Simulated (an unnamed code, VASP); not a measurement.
## Lu in VASP and in the unnamed code

Contents of INCAR:

```
AGGAC = 1.0
AGGAX = 1.0
ALDAC = 0.0
ALDAX = 1.0
ALGO = Normal
EDIFF = 1E-6
EDIFFG = -0.01
ENCUT = 600
GGA = B5
IBRION = 2
ISIF = 3
ISMEAR = -1
LASPH = T
LCHARG = F
LREAL = F
LWAVE = F
NELM = 60
NSW = 80
PREC = Accurate
SIGMA = 0.1
```

File KPOINTS:

```
k-points
0
Gamma
  8 8 8
```

Contents of POSCAR:

```
Lu
1.0
    0.0000000000      3.4148174924      3.4148174924
    3.4148174924      0.0000000000      3.4148174924
    3.4148174924      3.4148174924      0.0000000000
Lu
2
Direct
    0.1250000000      0.1250000000      0.1250000000
    0.8750000000      0.8750000000      0.8750000000
```

Input for the unnamed code:

```yaml
crystal:
  lattice:
    - [0.0, 3.4148174924, 3.4148174924]
    - [3.4148174924, 0.0, 3.4148174924]
    - [3.4148174924, 3.4148174924, 0.0]
  atoms:
    - { symbol: Lu, position: [0.125, 0.125, 0.125] }
    - { symbol: Lu, position: [0.875, 0.875, 0.875] }
hamiltonian:
  xc: blyp
  pseudopotentials:
    kind: paw
    paw:
      Lu: "pseudopotentials/Lu.paw"
basis:
  ecutwfc: 420
  fft_grid_basis: typed
kpoints:
  mp_grid: { grid: [8, 8, 8], shift: [0, 0, 0] }
magnetization:
  spin_polarized: false
scf:
  occupations: { method: fermi_dirac, width: 0.1 }
relax:
  max_steps: 60
  f_tol: 0.01
  cell: {}
output:
  write_density: true
  write_potential: true
  elf: true
  volumetric_format: npy
```

Alike in both runs: task relaxation of cell and atoms; functional BLYP; k mesh 8 × 8 × 8; occupations fermi-dirac, width 0.1 eV; no spin polarisation.

|  | VASP | unnamed code |
| --- | --- | --- |
| version | VASP 6.6.1 | unnamed code |
| potentials or method | VASP PAW PBE potentials, release 64 (Lu) | plane waves (420 eV) with PAW, scalar-relativistic |
| plane-wave cutoff (eV) | 600 | 420 |
| valence electrons in the cell | 50 | 50 |

The unnamed code gave:

- relaxed volume (Å³/atom): 55.22
- relaxed length of the cell vector where the two differ most in proportion (Å): 5.386

Problem. What did VASP give for the same quantities?

Solution. Relaxed volume (Å³/atom): 55.36; relaxed length of the cell vector where the two differ most in proportion (Å): 5.390.

VASP's potentials were made for PBE, not for BLYP.

Spin-orbit coupling is off throughout. Noted on VASP's run: the volume moved by over 15 %.

Cost of the runs:

- unnamed code: 13 s of wall time on 2 threads of an Intel Xeon 6975P-C (Granite Rapids).

Each run was timed once on a host shared with other jobs, which can slow it. The unnamed code's time covers its whole relaxation, of 7 steps. The unnamed code was a development build. These times show the scale of the cost.
